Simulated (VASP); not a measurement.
Si2P:

```
CELL_PARAMETERS angstrom
3.01952 -3.21184 0.00000
3.01952 3.21184 0.00000
0.00000 0.00000 3.14239
ATOMIC_POSITIONS crystal
Si 0.00000 0.50000 0.50000
Si 0.50000 0.00000 0.50000
P 0.50000 0.50000 0.00000
```

The cell was generated, and may not be a known phase.

```yaml
Program: VASP 6.6.1
Task: relaxation of cell and atoms
Functional: PBE
Potentials_or_basis: VASP PAW PBE potentials, release 64 (Si, P)
Cutoff: 500 eV
k_mesh: 5 × 5 × 6
Occupations: gaussian, width 0.2 eV
Spin: no spin polarisation
```

At the start: pressure -11.0 GPa; volume 20.32 Å³/atom.

Problem. How do energy, volume and symmetry change on relaxing?

Solution. Over 12 steps the energy falls by 331.9 meV/atom and the volume is 16.51 Å³/atom (-18.7 %); space group Cmmm (No. 65, to 0.1 Å) before, P4/mmm (No. 123, to 0.1 Å).

Step by step:
| step | energy change (eV) | largest force (eV/Å) | pressure (GPa) | volume (Å³) |
| --- | --- | --- | --- | --- |
| 1 | 0.0000 | 0.0000 | -10.96 | 60.95 |
| 2 | -0.5162 | 0.0000 | 0.08 | 49.48 |
| 3 | -0.5171 | 0.0000 | 0.71 | 49.11 |
| 4 | -0.5715 | 0.0000 | 1.21 | 49.02 |
| 5 | -0.8209 | 0.0000 | 1.91 | 48.49 |
| 6 | -0.8988 | 0.0000 | 6.74 | 46.35 |
| 7 | -0.9416 | 0.0000 | 5.42 | 46.80 |
| 8 | -0.9295 | 0.0000 | 2.82 | 47.77 |
| 9 | -0.9650 | 0.0000 | 4.23 | 47.19 |
| 10 | -0.9880 | 0.0000 | 0.14 | 49.81 |
| 11 | -0.9902 | 0.0000 | 1.05 | 49.12 |
| 12 | -0.9956 | 0.0000 | 0.16 | 49.53 |

Final structure:
```yaml
crystal:
  lattice:
    - [2.61277, -2.58364, 0.00000]
    - [2.61277, 2.58364, 0.00000]
    - [0.00000, 0.00000, 3.66869]
  atoms:
    - { symbol: Si, position: [0.00000, 0.50000, 0.50000] }
    - { symbol: Si, position: [0.50000, 0.00000, 0.50000] }
    - { symbol: P, position: [0.50000, 0.50000, 0.00000] }
```

Caveat: the volume moved by over 15 % at a fixed basis, so the end points are rough; an odd number of electrons without spin polarisation forces a metal; a magnetic or distorted state may lie lower.

The PBE cell relaxation behind this (3 atoms in its input) needed 84 s on one MPI rank of Intel Xeon (Emerald Rapids). The command was `mpirun -np 1 vasp_std > vasp.out`. The host was shared with other jobs.
